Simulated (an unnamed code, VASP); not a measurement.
**SiPtPb3: VASP beside the unnamed code**

```
CELL_PARAMETERS angstrom
4.88060 0.00000 0.00000
0.00000 4.88060 0.00000
0.00000 0.00000 4.88060
ATOMIC_POSITIONS crystal
Si 0.00000 0.00000 0.00000
Pt 0.50000 0.50000 0.50000
Pb 0.00000 0.50000 0.50000
Pb 0.50000 0.00000 0.50000
Pb 0.50000 0.50000 0.00000
```

Alike in both runs: task relaxation of cell and atoms; functional PBE; k mesh 4 × 4 × 4; occupations gaussian, width 0.1 eV; no spin polarisation.

|  | VASP | unnamed code |
| --- | --- | --- |
| version | VASP 6.6.1 | unnamed code |
| potentials or method | VASP PAW PBE potentials, release 64 (Si, Pt, Pb_d) | scalar-relativistic, plane waves, PAW |
| plane-wave cutoff (eV) | 500 | 420 |
| valence electrons in the cell | 56 | 64 |

```csv
,VASP,unnamed code,unnamed code less VASP
"gap on the k mesh at the Fermi level, each at its own relaxed structure (eV)",none,none,-
relaxed volume (Å³/atom),31.67,31.44,-0.223
relaxed length of the cell vector where the two differ most in proportion (Å),5.410,5.397,-0.0128
```

A gap of «none» marks a metal or a gap that the smearing closes. VASP's potentials hold 56 valence electrons a cell and the unnamed code's 64, so a difference there can come from the potentials and not from the codes.

Neither program's run includes spin-orbit coupling. Noted on VASP's run: the volume moved by over 15 %.

Run times:

|  | VASP | unnamed code |
| --- | --- | --- |
| wall time | not given | 25 s |
| run on | 1 core | 1 thread |
| processor | Intel Xeon 6975P-C (Granite Rapids) | Arm Neoverse V2 |
| launch command | `mpirun -np 1 vasp_std > vasp.out` | `dft run input.yaml --threads 1 --pin off --max-ram 2560MiB --backend cpu --events-out ev --progress --plain --runs-dir out` |

Each time is that of a single run on a host shared with other jobs, which can slow it. The unnamed code's time covers its whole relaxation, of 6 steps. The unnamed code was a development build. These times show the scale of the cost.
